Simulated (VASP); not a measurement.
# LiNbO3 (R3c) in VASP: notebook

Runs on LiNbO3. Level: LDA. Tasks: single point, relaxation of cell and atoms.

Everything below comes from runs of VASP 6.6.1. Logs are shortened: lines on timing, memory, paths and dates and some standing lists are left out, and cuts for length are marked.

## 1. The cell of the first run

The structure is trigonal, space group R3c (No. 161). The conventional cell has a = 5.064 Å, b = 5.064 Å, c = 13.685 Å, α = 90.00°, β = 90.00°, γ = 120.00°. Within 2.7 Å of Li (site symmetry 3) lie 6 O at 2.00 to 2.20 Å. Within 2.5 Å of Nb (site symmetry 3) lie 6 O at 1.88 to 2.09 Å. O (site symmetry 1) has 2 Nb at 1.88 to 2.09 Å and 2 Li at 2.00 to 2.20 Å within 2.5 Å.

## 2. Single point, LDA

INCAR reads:

```
SYSTEM = LiNbO3
PREC     = Accurate       ! precision mode
ENCUT    = 520            ! plane-wave cutoff, eV
EDIFF    = 1E-6           ! SCF threshold, eV
ISMEAR   = 0              ! smearing method
SIGMA    = 0.1            ! smearing width, eV
LREAL    = .False.        ! projectors in reciprocal space
LASPH    = .True.         ! aspherical terms in the spheres
NELM     = 100            ! most SCF steps
ALGO     = Normal         ! electronic algorithm
ISIF     = 2              ! what is computed and relaxed
LWAVE    = .False.        ! write WAVECAR
LCHARG   = .True.         ! write CHGCAR
LELF     = .True.         ! ELF
LVHAR    = .True.       
NBANDS   = 45             ! bands
```

KPOINTS reads:

```
regular mesh
0
Gamma
  6 6 6
  0 0 0
```

POSCAR reads:

```
LiNbO3
1.0
    2.5321959185      1.4619639952      4.5617477779
   -2.5321959185      1.4619639952      4.5617477779
    0.0000000000     -2.9239279904      4.5617477779
Li Nb O
2 2 6
Direct
    0.7048942602      0.7048942602      0.7048942602
    0.2048942602      0.2048942602      0.2048942602
    0.9889067035      0.9889067035      0.9889067035
    0.4889067035      0.4889067035      0.4889067035
    0.8822974254      0.2699630486      0.6203873524
    0.6203873524      0.8822974254      0.2699630486
    0.2699630486      0.6203873524      0.8822974254
    0.7699630486      0.3822974254      0.1203873524
    0.3822974254      0.1203873524      0.7699630486
    0.1203873524      0.7699630486      0.3822974254
```

Potentials or basis: VASP PAW LDA potentials, release 64 (Li_sv, Nb_sv, O).

Run with:

```bash
$ cat potpaw_LDA.64/Li_sv/POTCAR potpaw_LDA.64/Nb_sv/POTCAR potpaw_LDA.64/O/POTCAR > POTCAR
$ mpirun -np 1 vasp_std > vasp.out
```

OUTCAR:

```text
SYSTEM = LiNbO3
   PREC = Accurate
   ENCUT = 520
   EDIFF = 1E-6
   ISMEAR = 0
   LREAL = .False.
   LASPH = .True.
   NELM = 100
   ISIF = 2

 ion  position               nearest neighbor table
   1  0.705  0.705  0.705-   9 2.00   8 2.00  10 2.00   5 2.20   7 2.20   6 2.20
   2  0.205  0.205  0.205-   6 2.00   5 2.00   7 2.00   8 2.20  10 2.20   9 2.20
   3  0.989  0.989  0.989-   7 1.88   5 1.88   6 1.88   8 2.09  10 2.09   9 2.09
   4  0.489  0.489  0.489-  10 1.88   8 1.88   9 1.88   5 2.09   7 2.09   6 2.09
   5  0.882  0.270  0.620-   3 1.88   2 2.00   4 2.09   1 2.20
   6  0.620  0.882  0.270-   3 1.88   2 2.00   4 2.09   1 2.20
   7  0.270  0.620  0.882-   3 1.88   2 2.00   4 2.09   1 2.20
   8  0.770  0.382  0.120-   4 1.88   1 2.00   3 2.09   2 2.20
   9  0.382  0.120  0.770-   4 1.88   1 2.00   3 2.09   2 2.20
  10  0.120  0.770  0.382-   4 1.88   1 2.00   3 2.09   2 2.20

  LATTYP: Found a trigonal (rhomboedric) cell.
 ALAT       =     5.4183851545
 COS(alpha) =     0.5631977577

  Lattice vectors:

 A1 = (   2.5321959185,   1.4619639952,   4.5617477779)
 A2 = (  -2.5321959185,   1.4619639952,   4.5617477779)
 A3 = (   0.0000000000,  -2.9239279904,   4.5617477779)

Analysis of symmetry for initial positions (statically):
=====================================================================
 Subroutine PRICEL returns:
 Original cell was already a primitive cell.

 Routine SETGRP: Setting up the symmetry group for a
 trigonal (rhombohedral) supercell.

 Subroutine GETGRP returns: Found  6 space group operations
 (whereof  3 operations were pure point group operations)
 out of a pool of 12 trial point group operations.

The static configuration has the point symmetry C_3 .
 The point group associated with its full space group is C_3v.

Analysis of symmetry for dynamics (positions and initial velocities):
=====================================================================
 Subroutine PRICEL returns:
 Original cell was already a primitive cell.

 Routine SETGRP: Setting up the symmetry group for a
 trigonal (rhombohedral) supercell.

 Subroutine GETGRP returns: Found  6 space group operations
 (whereof  3 operations were pure point group operations)
 out of a pool of 12 trial point group operations.

The dynamic configuration has the point symmetry C_3 .
 The point group associated with its full space group is C_3v.

 Subroutine INISYM returns: Found  6 space group operations
 (whereof  3 operations are pure point group operations),
 and found     1 'primitive' translations

----------------------------------------------------------------------------------------

                                     Primitive cell

  volume of cell :     101.3250

  direct lattice vectors                    reciprocal lattice vectors
     2.532195918  1.461963995  4.561747778     0.197457075  0.114001896  0.073071408
    -2.532195918  1.461963995  4.561747778    -0.197457075  0.114001896  0.073071408
     0.000000000 -2.923927990  4.561747778     0.000000000 -0.228003791  0.073071408

  length of vectors
     5.418385154  5.418385154  5.418385154     0.239426731  0.239426731  0.239426731

  position of ions in fractional coordinates (direct lattice)
     0.704894260  0.704894260  0.704894260
     0.204894260  0.204894260  0.204894260
     0.988906703  0.988906703  0.988906703
     0.488906703  0.488906703  0.488906703
     0.882297425  0.269963049  0.620387352
     0.620387352  0.882297425  0.269963049
     0.269963049  0.620387352  0.882297425
     0.769963049  0.382297425  0.120387352
     0.382297425  0.120387352  0.769963049
     0.120387352  0.769963049  0.382297425

  ion indices of the primitive-cell ions
   primitive index   ion index
                 1           1
                 2           2
                 3           3
                 4           4
                 5           5
                 6           6
                 7           7
                 8           8
                 9           9
                10          10

----------------------------------------------------------------------------------------

 KPOINTS: regular mesh

Automatic generation of k-mesh.
 Grid dimensions read from file:
 generate k-points for:    6    6    6

 Generating k-lattice:

  Cartesian coordinates                     Fractional coordinates (reciprocal lattice)
     0.032909513  0.019000316  0.012178568     0.166666667 -0.000000000 -0.000000000
    -0.032909513  0.019000316  0.012178568    -0.000000000  0.166666667 -0.000000000
     0.000000000 -0.038000632  0.012178568    -0.000000000 -0.000000000  0.166666667

  Length of vectors
     0.039904455  0.039904455  0.039904455

  Shift w.r.t. Gamma in fractional coordinates (k-lattice)
     0.000000000  0.000000000  0.000000000

 Subroutine IBZKPT returns following result:
 ===========================================

 Found     32 irreducible k-points:

 Following reciprocal coordinates:
            Coordinates               Weight
  0.000000  0.000000  0.000000      1.000000
  0.166667 -0.000000 -0.000000      6.000000
  0.333333 -0.000000 -0.000000      6.000000
  0.500000 -0.000000  0.000000      3.000000
  0.166667  0.166667  0.000000      6.000000
  0.333333  0.166667 -0.000000     12.000000
[... 16 lines left out ...]
  0.500000  0.500000  0.166667      6.000000
 -0.333333  0.500000  0.166667     12.000000
 [... further k-points ...]
   k-points           NKPTS =     32   k-points in BZ     NKDIM =     32   number of bands    NBANDS=     45
   number of dos      NEDOS =    301   number of ions     NIONS =     10
   total plane-waves  NPLWV =  64000
   dimension x,y,z NGX =    40 NGY =   40 NGZ =   40
   dimension x,y,z NGXF=    80 NGYF=   80 NGZF=   80
   ions per type =               2   2   6
   NGX,Y,Z   is equivalent  to a cutoff of  12.27, 12.27, 12.27 a.u.
   NGXF,Y,Z  is equivalent  to a cutoff of  24.55, 24.55, 24.55 a.u.
 SYSTEM =  LiNbO3
   PREC   = accura    normal or accurate (medium, high low for compatibility)
   ISTART =      0    job   : 0-new  1-cont  2-samecut
   ICHARG =      2    charge: 1-file 2-atom 10-const
   ISPIN  =      1    spin polarized calculation?
   LNONCOLLINEAR =      F non collinear calculations
   LSORBIT =      F    spin-orbit coupling
   LASPH  =      T    aspherical Exc in radial PAW
   ENCUT  =  520.0 eV  38.22 Ry    6.18 a.u.  10.07 10.07 10.07*2*pi/ulx,y,z
   NELM   =    100;   NELMIN=  2; NELMDL= -5     # of ELM steps
   EDIFF  = 0.1E-05   stopping-criterion for ELM
   LREAL  =      F    real-space projection
   EDIFFG = 0.1E-04   stopping-criterion for IOM
   NSW    =      0    number of steps for IOM
   IBRION =     -1    ionic relax: 0-MD 1-quasi-New 2-CG
   NFREE  =      0    steps in history (QN), initial steepest desc. (CG)
   ISIF   =      2    stress and relaxation
   ISYM   =      2    0-nonsym 1-usesym 2-fastsym
   POTIM  = 0.5000    time-step for ionic-motion
   TEBEG  =    0.0;   TEEND  =   0.0 temperature during run
   PSTRESS=    0.0 pullay stress
   NELECT =      68.0000    total number of electrons
   NUPDOWN=      -1.0000    fix difference up-down
   EMIN   =  10.00;   EMAX   =-10.00  energy-range for DOS
   EFERMI =   0.00;   METHOD = LEGACY
   ISMEAR =     0;   SIGMA  =   0.10  broadening in eV -4-tet -1-fermi 0-gaus
   EFERMI_NEDOS =   21; number of points for ismear=-14 and -15
   IALGO  =     38    algorithm
   IMIX   =      4    mixing-type and parameters
     AMIX     =   0.40;   BMIX     =  1.00
     AMIX_MAG =   1.60;   BMIX_MAG =  1.00
  volume/ion in A,a.u.               =      10.13        68.38
  Fermi-wavevector in a.u.,A,eV,Ry     =   1.433306  2.708556 27.951354  2.054367
  Thomas-Fermi vector in A             =   2.552839
   LORBIT       =      0    0 simple, 1 ext, 2 COOP (PROOUT), +10 PAW based schemes
   GGA     = CA    functional components
   LHFCALC =     F    Hartree Fock is set to
   AEXX    =    0.0000 exact exchange contribution
   IVDW    =     0    specifies the selected vdW correction
   LEPSILON=     F    determine dielectric tensor
   LRPA    =     F    only Hartree local field effects (RPA)
 non-spin polarized calculation
 Gauss-broadening in eV      SIGMA  =   0.10
  energy-cutoff  :      520.00
  volume of cell :      101.32
 maximum number of plane-waves:      2747
   NGX = 21   NGY = 21   NGZ = 21

 number of electron      68.0000012 magnetization

 Free energy of the ion-electron system (eV)
  ---------------------------------------------------
  ext. energy  EPLUGINS =         0.00000000
  ---------------------------------------------------
  free energy    TOTEN  =       -87.60402346 eV

  energy without entropy =      -87.60402346  energy(sigma->0) =      -87.60402346

 E-fermi :   4.2918     XC(G=0): -11.5943

 val. band max:        3.7278103719   @ k =   0.1667   0.1667   0.1667
 cond. band min:       7.2610021255   @ k =   0.5000   0.3333   0.0000
 fundamental gap:      3.5331917536
 Fermi energy:         4.2918203955

 k-point     1 :       0.0000    0.0000    0.0000
  band No.  band energies     occupation
      1     -50.0013      2.00000
      2     -49.9814      2.00000
      3     -37.5040      2.00000
      4     -37.4999      2.00000
      5     -26.5393      2.00000
      6     -26.5393      2.00000
[... 37 lines left out ...]
     44      13.9916      0.00000
     45      14.1892      0.00000

 k-point     2 :       0.1667   -0.0000   -0.0000
  band No.  band energies     occupation
      1     -50.0000      2.00000
      2     -49.9827      2.00000
      3     -37.5038      2.00000
      4     -37.5001      2.00000
      5     -26.5294      2.00000
      6     -26.5276      2.00000
[... 37 lines left out ...]
     44      13.9123      0.00000
     45      13.9477      0.00000

 k-point     3 :       0.3333   -0.0000   -0.0000
  band No.  band energies     occupation
      1     -49.9963      2.00000
      2     -49.9863      2.00000
      3     -37.5032      2.00000
      4     -37.5009      2.00000
      5     -26.5000      2.00000
      6     -26.4951      2.00000
[... 37 lines left out ...]
     44      13.7155      0.00000
     45      13.7721      0.00000

 k-point     4 :       0.5000   -0.0000    0.0000
  band No.  band energies     occupation
      1     -49.9913      2.00000
      2     -49.9913      2.00000
      3     -37.5021      2.00000
      4     -37.5021      2.00000
      5     -26.4553      2.00000
      6     -26.4553      2.00000
[... 901 lines left out ...]
     44      13.6099      0.00000
     45      13.8550      0.00000

 k-point    23 :       0.5000    0.5000    0.1667
  band No.  band energies     occupation
      1     -49.9942      2.00000
      2     -49.9884      2.00000
      3     -37.5028      2.00000
      4     -37.5015      2.00000
      5     -26.5400      2.00000
      6     -26.5322      2.00000
[... 37 lines left out ...]
     44      13.5760      0.00000
     45      14.1152      0.00000

 k-point    24 :      -0.3333    0.5000    0.1667
  band No.  band energies     occupation
      1     -49.9929      2.00000
      2     -49.9896      2.00000
      3     -37.5025      2.00000
      4     -37.5017      2.00000
      5     -26.5463      2.00000
      6     -26.5434      2.00000
[... 37 lines left out ...]
     44      13.5480      0.00000
     45      14.3900      0.00000

 [... further k-points ...]

------------------------ aborting loop because EDIFF is reached ----------------------------------------

  FORCE on cell =-STRESS in cart. coord.  units (eV):
  Direction    XX          YY          ZZ          XY          YZ          ZX
  --------------------------------------------------------------------------------------
  -------------------------------------------------------------------------------------
  Total        0.1609965      0.1609965      0.1471322      0.0000000     -0.0000000      0.0000000
  in kB        2.5457189      2.5457189      2.3264937      0.0000000     -0.0000000      0.0000000
  external PRESSURE =       2.4726438 kB  Pullay stress =       0.0000000 kB

 VOLUME and BASIS-vectors are now :
 -----------------------------------------------------------------------------
  energy-cutoff  :      520.00
  volume of cell :      101.32
      direct lattice vectors                 reciprocal lattice vectors
     2.532195918  1.461963995  4.561747778     0.197457075  0.114001896  0.073071408
    -2.532195918  1.461963995  4.561747778    -0.197457075  0.114001896  0.073071408
     0.000000000 -2.923927990  4.561747778     0.000000000 -0.228003791  0.073071408

 POSITION                                       TOTAL-FORCE (eV/Angst)
 -----------------------------------------------------------------------------------
      0.00000      0.00000      9.64665         0.000000     -0.000000      0.013847
      0.00000      0.00000      2.80403         0.000000     -0.000000      0.013847
      0.00000      0.00000     13.53343         0.000000     -0.000000      0.119959
      0.00000      0.00000      6.69081         0.000000     -0.000000      0.119959
      1.55055     -0.12940      8.08637        -0.044695      0.022771     -0.044602
     -0.66321      1.40752      8.08637         0.002627     -0.050092     -0.044602
     -0.88734     -1.27811      8.08637         0.042067      0.027322     -0.044602
      0.98165      1.33256      5.80550         0.044695      0.022771     -0.044602
      0.66321     -1.51641      5.80550        -0.002627     -0.050092     -0.044602
     -1.64485      0.18385      5.80550        -0.042067      0.027322     -0.044602
 -----------------------------------------------------------------------------------
    total drift:                               -0.000000      0.000001      0.000193

  FREE ENERGIE OF THE ION-ELECTRON SYSTEM (eV)
  ---------------------------------------------------
  free  energy   TOTEN  =       -87.6040234638 eV

  energy  without entropy=      -87.6040234638  energy(sigma->0) =      -87.60402346
```

Wall time 3.3 min (1 thread of Intel Xeon Platinum 8259CL at 2.50GHz (Skylake/Cascade Lake), shared host); peak memory 0.26 GiB.

Results:

```
Free energy            : -87.6040 eV
Largest force          : 0.120 eV/Å
Band gap on the k mesh : 3.53 eV (least direct gap 3.56 eV)
```

Forces on the atoms (eV/Å):
```
Li   0.000  0.000  0.014
Li   0.000  0.000  0.014
Nb   0.000  0.000  0.120
Nb   0.000  0.000  0.120
O   -0.045  0.023 -0.045
O    0.003 -0.050 -0.045
O    0.042  0.027 -0.045
O    0.045  0.023 -0.045
O   -0.003 -0.050 -0.045
O   -0.042  0.027 -0.045
```

Levels at points of the mesh, in eV from the valence-band top:
| k point | band 30 | band 31 | band 32 | band 33 | band 34 | band 35 | band 36 | band 37 | band 38 | band 39 |
| --- | --- | --- | --- | --- | --- | --- | --- | --- | --- | --- |
| (0.00, 0.00, 0.00) | -0.66 | -0.61 | -0.54 | -0.02 | -0.02 | 3.54 | 3.54 | 3.98 | 5.19 | 5.19 |
| (0.50, 0.00, 0.00) | -0.47 | -0.29 | -0.29 | -0.19 | -0.19 | 3.91 | 3.91 | 4.78 | 4.78 | 5.00 |
| (0.50, 0.50, 0.00) | -0.95 | -0.67 | -0.67 | -0.43 | -0.24 | 3.62 | 4.09 | 4.61 | 4.67 | 5.35 |
| (0.50, 0.50, 0.50) | -0.69 | -0.30 | -0.30 | -0.30 | -0.30 | 4.70 | 4.70 | 4.92 | 4.92 | 4.92 |

Caveat: the cutoff is under 1.25 times the usual one of these potentials, so pressure, stress and relaxed cells hold a basis-set (Pulay) error.

## 3. Single point, LDA

INCAR reads:

```
  ALGO = Normal
  EDIFF = 1E-6
  ENCUT = 520
  ISIF = 2
  ISMEAR = 0
  LASPH = True
  LCHARG = False
  LREAL = False
  LWAVE = False
  NBANDS = 45
  NELM = 100
  PREC = Accurate
  SIGMA = 0.02
```

KPOINTS reads:

```
k-points
0
Gamma
  6 6 6
```

POSCAR reads:

```
LiNbO3
1.0
    2.5332664286      1.4625820545      4.5630498275
   -2.5332664286      1.4625820545      4.5630498275
    0.0000000000     -2.9251641090      4.5630498275
Li Nb O
2 2 6
Direct
    0.7055494881      0.7055494881      0.7055494881
    0.2055494881      0.2055494881      0.2055494881
    0.9890712652      0.9890712652      0.9890712652
    0.4890712652      0.4890712652      0.4890712652
    0.8813701922      0.2695886614      0.6208691832
    0.6208691832      0.8813701922      0.2695886614
    0.2695886614      0.6208691832      0.8813701922
    0.7695886614      0.3813701922      0.1208691832
    0.3813701922      0.1208691832      0.7695886614
    0.1208691832      0.7695886614      0.3813701922
```

Potentials or basis: VASP PAW LDA potentials, release 64 (Li_sv, Nb_sv, O).

Run with:

```bash
$ cat potpaw_LDA.64/Li_sv/POTCAR potpaw_LDA.64/Nb_sv/POTCAR potpaw_LDA.64/O/POTCAR > POTCAR
$ mpirun -np 1 vasp_std > vasp.out
```

Run time: 2.9 min. Hardware: 1 thread of Intel Xeon Platinum 8259CL at 2.50GHz (Skylake/Cascade Lake), shared host; peak memory 0.27 GiB.

Results (log left out):

```
Free energy            : -87.6055 eV
Largest force          : 0.080 eV/Å
Band gap on the k mesh : 3.50 eV (least direct gap 3.53 eV)
```

Forces on the atoms (eV/Å):
```
Li   0.000  0.000 -0.003
Li   0.000  0.000 -0.003
Nb   0.000  0.000  0.080
Nb   0.000  0.000  0.080
O   -0.025  0.027 -0.026
O   -0.011 -0.035 -0.026
O    0.035  0.008 -0.026
O    0.025  0.027 -0.026
O    0.011 -0.035 -0.026
O   -0.035  0.008 -0.026
```

Levels at points of the mesh, in eV from the valence-band top:
| k point | band 32 | band 33 | band 34 | band 35 | band 36 | band 37 |
| --- | --- | --- | --- | --- | --- | --- |
| (0.00, 0.00, 0.00) | -0.52 | -0.02 | -0.02 | 3.50 | 3.50 | 3.94 |
| (0.50, 0.00, 0.00) | -0.29 | -0.19 | -0.19 | 3.91 | 3.91 | 4.76 |
| (0.50, 0.50, 0.00) | -0.67 | -0.43 | -0.23 | 3.58 | 4.08 | 4.60 |
| (0.50, 0.50, 0.50) | -0.30 | -0.30 | -0.30 | 4.69 | 4.69 | 4.91 |

Caveat: the cutoff is under 1.25 times the usual one of these potentials, so pressure, stress and relaxed cells hold a basis-set (Pulay) error.

(Part 1 of 2 ends here.)
